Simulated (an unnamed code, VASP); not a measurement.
**One calculation of Nb8H, two programs**

```
Nb H
1.0
    -3.34118    3.31828    3.34118
     3.34093   -3.31828    3.34093
     3.34118    3.31828   -3.34118
Nb H
8 1
Cartesian
  -0.0023 -0.0185 0.0453
  1.7159 1.6776 -1.6729
  1.7159 -1.6699 1.7287
  3.4344 -0.0185 0.0456
  -1.6249 1.6484 1.7034
  0.0328 3.3291 0.0456
  0.0582 0.0108 3.3865
  1.7162 1.6776 1.7638
  1.7161 0.8296 0.0455
```

Alike in both runs: functional PBE; k mesh 6 × 6 × 6; occupations gaussian, width 0.1 eV; no spin polarisation.

The unnamed code relaxed the structure, and its values are those at the end. VASP's run is a single point on that final structure, the one shown.

|  | VASP | unnamed code |
| --- | --- | --- |
| version | VASP 6.6.1 | unnamed code |
| potentials or method | VASP PAW PBE potentials, release 64 (Nb_sv, H) | scalar-relativistic, plane waves, PAW |
| plane-wave cutoff (eV) | 520 | 420 |
| valence electrons in the cell | 105 | 105 |

|  | VASP | unnamed code | unnamed code less VASP |
| --- | --- | --- | --- |
| gap on the k mesh at the Fermi level (eV) | none | none | - |
| pressure (GPa) | -0.4 | 0.0 | +0.40 |
| rms of the force components (eV/Å) | 0.007 | 0.006 | -0.0005 |

A gap of «none» marks a metal or a gap that the smearing closes.

How long it took:

- unnamed code: 50 s of wall time on 2 threads of an Intel Xeon Platinum 8581C (Emerald Rapids), started by `dft run input.yaml --threads 2 --pin off --max-ram 5120MiB --backend cpu --events-out ev --progress --plain --runs-dir out`.

Each run was timed once on a shared host, so it is rough. The unnamed code's time covers its whole relaxation, of 4 steps. The unnamed code was a development build.
